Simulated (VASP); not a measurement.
# B2N (I4/mmm) in VASP: single point with PBE

Aim: the single point of B2N with PBE.

All numbers are computed with VASP 6.6.1; they aren't measurements. Logs are shortened: lines on timing, memory, paths and dates and some standing lists are left out, and cuts for length are marked.

## (1) The cell of the first run

The structure is tetragonal, space group I4/mmm (No. 139). Conventional cell: a = 2.379 Å, b = 2.379 Å, c = 7.740 Å, α = 90.00°, β = 90.00°, γ = 90.00°. B (site symmetry 4mm) has 5 N at 2.09 to 2.63 Å and 9 B at 2.18 to 2.48 Å within 2.8 Å. N (site symmetry 4/mmm) has 10 B at 2.09 to 2.63 Å and 4 N at 2.38 Å within 2.8 Å.

## (2) Single point, PBE, collinear spin, ferromagnetic start

Contents of INCAR:

```
SYSTEM = B2N
PREC = Accurate
ENCUT = 600
EDIFF = 1E-6
ISMEAR = 0
SIGMA = 0.1
LREAL = .FALSE.
LASPH = .TRUE.
NELM = 200
ALGO = Normal
ISIF = 2
LWAVE = .FALSE.
LCHARG = .FALSE.
ISPIN = 2
MAGMOM = 0 0 1
LORBIT = 11
GGA = PE
NBANDS = 16
GGA_COMPAT = .FALSE.
```

Contents of KPOINTS:

```
Automatic mesh
0
G
  10 10 10
  0 0 0
```

Contents of POSCAR:

```
B2N
1.0
   -1.1894541867      1.1894541867      3.8701528782
    1.1894541867     -1.1894541867      3.8701528782
    1.1894541867      1.1894541867     -3.8701528782
B N
2 1
Direct
    0.3400000000      0.3400000000      0.0000000000
    0.6600000000      0.6600000000      0.0000000000
    0.0000000000      0.0000000000      0.0000000000
```

Potentials or basis: VASP PAW PBE potentials, release 64 (B, N).

Launch:

```bash
$ cat potpaw_PBE.64/B/POTCAR potpaw_PBE.64/N/POTCAR > POTCAR
$ mpirun -np 1 vasp_std > vasp.out
```

OUTCAR:

```text
SYSTEM = B2N
   PREC = Accurate
   ENCUT = 600
   EDIFF = 1E-6
   ISMEAR = 0
   LREAL = .FALSE.
   LASPH = .TRUE.
   NELM = 200
   ISIF = 2
   ISPIN = 2
   LORBIT = 11
   GGA = PE

 ion  position               nearest neighbor table
   1  0.340  0.340  0.000-
   2  0.660  0.660  0.000-
   3  0.000  0.000  0.000-

  LATTYP: Found a body centered tetragonal cell.
 ALAT       =     2.3789083734
 C/A-ratio  =     3.2537216830

  Lattice vectors:

 A1 = (  -1.1894541867,   1.1894541867,   3.8701528782)
 A2 = (   1.1894541867,  -1.1894541867,   3.8701528782)
 A3 = (   1.1894541867,   1.1894541867,  -3.8701528782)

Analysis of symmetry for initial positions (statically):
=====================================================================
 Subroutine PRICEL returns:
 Original cell was already a primitive cell.

 Routine SETGRP: Setting up the symmetry group for a
 body centered tetragonal supercell.

 Subroutine GETGRP returns: Found 16 space group operations
 (whereof 16 operations were pure point group operations)
 out of a pool of 16 trial point group operations.

The static configuration has the point symmetry D_4h.

Analysis of symmetry for dynamics (positions and initial velocities):
=====================================================================
 Subroutine PRICEL returns:
 Original cell was already a primitive cell.

 Routine SETGRP: Setting up the symmetry group for a
 body centered tetragonal supercell.

 Subroutine GETGRP returns: Found 16 space group operations
 (whereof 16 operations were pure point group operations)
 out of a pool of 16 trial point group operations.

The dynamic configuration has the point symmetry D_4h.

Analysis of structural, dynamic, and magnetic symmetry:
=====================================================================
 Subroutine PRICEL returns:
 Original cell was already a primitive cell.

 Routine SETGRP: Setting up the symmetry group for a
 body centered tetragonal supercell.

 Subroutine GETGRP returns: Found 16 space group operations
 (whereof 16 operations were pure point group operations)
 out of a pool of 16 trial point group operations.

The overall configuration has the point symmetry D_4h.

 Subroutine INISYM returns: Found 16 space group operations
 (whereof 16 operations are pure point group operations),
 and found     1 'primitive' translations

[... 122 lines left out ...]
   LHFCALC =     F    Hartree Fock is set to
   AEXX    =    0.0000 exact exchange contribution
   IVDW    =     0    specifies the selected vdW correction
   LEPSILON=     F    determine dielectric tensor
   LRPA    =     F    only Hartree local field effects (RPA)
 spin polarized calculation
 Gauss-broadening in eV      SIGMA  =   0.10
  energy-cutoff  :      600.00
  volume of cell :       21.90
 maximum number of plane-waves:       747
 NGX is ok and might be reduce to    36

 number of electron      11.0000000 magnetization       0.0001825

 Free energy of the ion-electron system (eV)
  ---------------------------------------------------
  ext. energy  EPLUGINS =         0.00000000
  ---------------------------------------------------
  free energy    TOTEN  =       -14.94360146 eV

  energy without entropy =      -14.93725281  energy(sigma->0) =      -14.94042713

 E-fermi :   7.2519     XC(G=0): -12.3396

 val. band max:        7.2511393002   @ k =  -0.1000  -0.3000   0.1000
 cond. band min:       7.2558637412   @ k =   0.4000   0.1000   0.0000
 fundamental gap:      0.0047244410
 Fermi energy:         7.2519390215

 spin component 1

 k-point     1 :       0.0000    0.0000    0.0000
  band No.  band energies     occupation
      1     -11.5831      1.00000
      2      -2.9133      1.00000
      3      -1.3217      1.00000
      4       6.9202      1.00000
      5       6.9202      1.00000
      6      10.5444      0.00000
[... 435 lines left out ...]
      5       5.4537      1.00000
      6       7.4919      0.00034
[... 8 lines left out ...]
     15      30.1272      0.00000
     16      31.5712      0.00000

 [... further k-points ...]

 spin component 2

 k-point     1 :       0.0000    0.0000    0.0000
  band No.  band energies     occupation
      1     -11.5830      1.00000
      2      -2.9131      1.00000
      3      -1.3216      1.00000
      4       6.9204      1.00000
      5       6.9204      1.00000
      6      10.5444      0.00000
[... 435 lines left out ...]
      5       5.4538      1.00000
      6       7.4920      0.00034
[... 8 lines left out ...]
     15      30.1274      0.00000
     16      31.5712      0.00000

 [... further k-points ...]

------------------------ aborting loop because EDIFF is reached ----------------------------------------

  FORCE on cell =-STRESS in cart. coord.  units (eV):
  Direction    XX          YY          ZZ          XY          YZ          ZX
  --------------------------------------------------------------------------------------
  -------------------------------------------------------------------------------------
  Total       -4.4329431     -4.4329431     -3.2931639      0.0000000      0.0000000     -0.0000000
  in kB     -324.2792714   -324.2792714   -240.9019860      0.0000000      0.0000000     -0.0000000
  external PRESSURE =    -296.4868429 kB  Pullay stress =       0.0000000 kB

 VOLUME and BASIS-vectors are now :
 -----------------------------------------------------------------------------
  energy-cutoff  :      600.00
  volume of cell :       21.90
      direct lattice vectors                 reciprocal lattice vectors
    -1.189454187  1.189454187  3.870152878     0.000000000  0.420360873  0.129193863
     1.189454187 -1.189454187  3.870152878     0.420360873  0.000000000  0.129193863
     1.189454187  1.189454187 -3.870152878     0.420360873  0.420360873  0.000000000

 POSITION                                       TOTAL-FORCE (eV/Angst)
 -----------------------------------------------------------------------------------
      0.00000      0.00000      2.63170         0.000000      0.000000      0.588854
      0.00000      0.00000      5.10860        -0.000000     -0.000000     -0.588854
      0.00000      0.00000      0.00000        -0.000000     -0.000000      0.000000
 -----------------------------------------------------------------------------------
    total drift:                                0.000000     -0.000000      0.000000

  FREE ENERGIE OF THE ION-ELECTRON SYSTEM (eV)
  ---------------------------------------------------
  free  energy   TOTEN  =       -14.9436014576 eV

  energy  without entropy=      -14.9372528117  energy(sigma->0) =      -14.94042713

 total charge

# of ion       s       p       d       tot
------------------------------------------
    1        0.649   0.787   0.000   1.436
    2        0.649   0.787   0.000   1.436
    3        1.341   2.169   0.000   3.510
--------------------------------------------------
tot          2.640   3.743   0.000   6.383

 magnetization (x)

# of ion       s       p       d       tot
------------------------------------------
    1        0.000   0.000   0.000   0.000
    2        0.000   0.000   0.000   0.000
    3       -0.000   0.000   0.000   0.000
--------------------------------------------------
tot         -0.000   0.000   0.000   0.000
```

OSZICAR:

```text
N       E                     dE             d eps       ncg     rms          rms(c)
DAV:   1     0.163811836552E+02    0.16381E+02   -0.57519E+03  6528   0.724E+02
DAV:   2    -0.144188466892E+02   -0.30800E+02   -0.28268E+02  8784   0.143E+02
DAV:   3    -0.152235318872E+02   -0.80469E+00   -0.79768E+00  7880   0.180E+01
DAV:   4    -0.152242585546E+02   -0.72667E-03   -0.72664E-03  8216   0.673E-01
DAV:   5    -0.152242591787E+02   -0.62412E-06   -0.62378E-06  7984   0.184E-02    0.523E+00
DAV:   6    -0.150812178944E+02    0.14304E+00   -0.34213E+00  7816   0.876E+00    0.329E+00
DAV:   7    -0.149395926782E+02    0.14163E+00   -0.66958E-01  7416   0.438E+00    0.130E+00
DAV:   8    -0.149424645319E+02   -0.28719E-02   -0.52545E-02  7856   0.133E+00    0.473E-01
DAV:   9    -0.149434688852E+02   -0.10044E-02   -0.70732E-03  8208   0.479E-01    0.944E-02
DAV:  10    -0.149435765646E+02   -0.10768E-03   -0.68014E-04  7736   0.175E-01    0.451E-02
DAV:  11    -0.149435986245E+02   -0.22060E-04   -0.39283E-05  8112   0.423E-02    0.197E-02
DAV:  12    -0.149436013867E+02   -0.27623E-05   -0.39530E-06  7464   0.139E-02    0.842E-03
DAV:  13    -0.149436014576E+02   -0.70821E-07   -0.12030E-06  4136   0.661E-03
   1 F= -.14943601E+02 E0= -.14940427E+02  d E =-.634865E-02  mag=     0.0001
```

stdout:

```text
POSCAR found type information on POSCAR B N
 POSCAR found :  2 types and       3 ions
 scaLAPACK will be used
 LDA part: xc-table for (Slater+PW92), standard interpolation
 POSCAR, INCAR and KPOINTS ok, starting setup
 FFT: planning ... GRIDC
 FFT: planning ... GRID_SOFT
 FFT: planning ... GRID
 WAVECAR not read
 entering main loop
```

Run time: 1.8 min. Hardware: 1 thread of Intel Xeon (Emerald Rapids), shared host; peak memory 0.27 GiB.

Results:

```yaml
Free_energy: -14.9436 eV
Pressure: -29.6 GPa
Largest_force: 0.589 eV/Å
Net_moment: 0.00 μB per cell
Valence_electrons_inside_the_program's_atomic_spheres: B 1.44; N 3.51
```

Forces in eV/Å, atoms in the order of the input:
```
B    0.000  0.000  0.589
B    0.000  0.000 -0.589
N    0.000  0.000  0.000
```

Levels at points of the mesh, in eV from the Fermi level:
Spin up:
```csv
k point,band 2,band 3,band 4,band 5,band 6,band 7,band 8,band 9
"(0.00, 0.00, 0.00)",-10.17,-8.57,-0.33,-0.33,3.29,4.40,4.40,6.46
"(0.50, 0.00, 0.00)",-10.60,-7.93,-6.37,-0.62,0.91,1.23,6.89,7.43
"(0.50, 0.50, 0.00)",-7.62,-6.33,-4.03,-3.06,-2.33,0.46,1.36,1.43
"(0.50, 0.50, 0.50)",-13.88,-2.48,-0.81,-0.81,1.03,6.41,6.41,8.22
```
Spin down:
```tsv
k point	band 2	band 3	band 4	band 5	band 6	band 7	band 8	band 9
(0.00, 0.00, 0.00)	-10.17	-8.57	-0.33	-0.33	3.29	4.40	4.40	6.46
(0.50, 0.00, 0.00)	-10.60	-7.93	-6.37	-0.62	0.91	1.23	6.89	7.43
(0.50, 0.50, 0.00)	-7.62	-6.33	-4.03	-3.06	-2.33	0.46	1.36	1.43
(0.50, 0.50, 0.50)	-13.88	-2.48	-0.81	-0.81	1.03	6.41	6.41	8.22
```

Caveat: the stress differs along the axes, from -32 to -24 GPa.
